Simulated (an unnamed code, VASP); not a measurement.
One calculation of IrAu, two programs

The input INCAR:

```
SYSTEM = IrAu
ALGO = Fast ; EDIFF = 1E-6
EDIFFG = -0.01 ; ENCUT = 600
GGA = PE ; IBRION = 2
ISIF = 3 ; ISMEAR = 0
LASPH = .True. ; LCHARG = .False.
LREAL = .False. ; LWAVE = .False.
NELM = 80 ; NSW = 100
PREC = Accurate ; SIGMA = 0.1
```

KPOINTS

```
k-points
0
Gamma
  24 24 24
  0 0 0
```

Contents of POSCAR:

```
IrAu
1.0
    1.4434848600      0.8333963700      4.4974088500
   -1.4434848600      0.8333963700      4.4974088500
    0.0000000000     -1.6667927400      4.4974088500
Ir Au
1 1
Direct
    0.0000000000      0.0000000000      0.0000000000
    0.5000000000      0.5000000000      0.5000000000
```

Input for the unnamed code:

```yaml
crystal:
  lattice:
    - [1.44348486, 0.83339637, 4.49740885]
    - [-1.44348486, 0.83339637, 4.49740885]
    - [0.0, -1.66679274, 4.49740885]
  atoms:
    - { symbol: Ir, position: [0.0, 0.0, 0.0] }
    - { symbol: Au, position: [0.5, 0.5, 0.5] }
basis:
  ecutwfc: 420
kpoints:
  mp_grid: { grid: [24, 24, 24] }
hamiltonian:
  xc: pbe
scf:
  occupations: { method: gaussian, width: 0.1 }
output:
  forces: true
  stress: true
  eigenvalues: true
relax:
  adjacent_minimum: "off"
  f_tol: 0.01
  max_steps: 80
  cell: { stress_tol: 0.05 }
```

Change from the starting cell: species swapped into the CuPt type (R-3m, No. 166).

Alike in both runs: task relaxation of cell and atoms; functional PBE; k mesh 24 × 24 × 24; occupations gaussian, width 0.1 eV; no spin polarisation.

|  | VASP | unnamed code |
| --- | --- | --- |
| version | VASP 6.6.1 | unnamed code |
| potentials or method | VASP PAW PBE potentials, release 64 (Ir, Au) | scalar-relativistic, plane waves, PAW |
| plane-wave cutoff (eV) | 600 | 420 |
| valence electrons in the cell | 20 | 36 |

|  | VASP | unnamed code | unnamed code less VASP |
| --- | --- | --- | --- |
| gap on the k mesh at the Fermi level, each at its own relaxed structure (eV) | none | none | - |
| relaxed volume (Å³/atom) | 16.02 | 16.02 | +0.007 |
| relaxed length of the cell vector where the two differ most in proportion (Å) | 4.901 | 4.903 | +0.0023 |

A gap of «none» marks a metal or a gap that the smearing closes. VASP's potentials hold 20 valence electrons a cell and the unnamed code's 36, so a difference there can come from the potentials and not from the codes.

Neither program's run includes spin-orbit coupling.

Cost of the runs:

|  | unnamed code | VASP |
| --- | --- | --- |
| wall time | 297 s | not given |
| run on | 1 thread | 1 core |
| processor | Arm Neoverse V1 | virtual AMD Turin |
| launch command | `dft run input.yaml --threads 1 --pin off --max-ram 2560MiB --backend cpu --events-out ev --progress --plain --runs-dir out` | `mpirun -np 1 vasp_std > vasp.out` |

Each run was timed once on a host shared with other jobs, which can slow it. The unnamed code's time covers its whole relaxation, of 6 steps. The unnamed code was a development build.
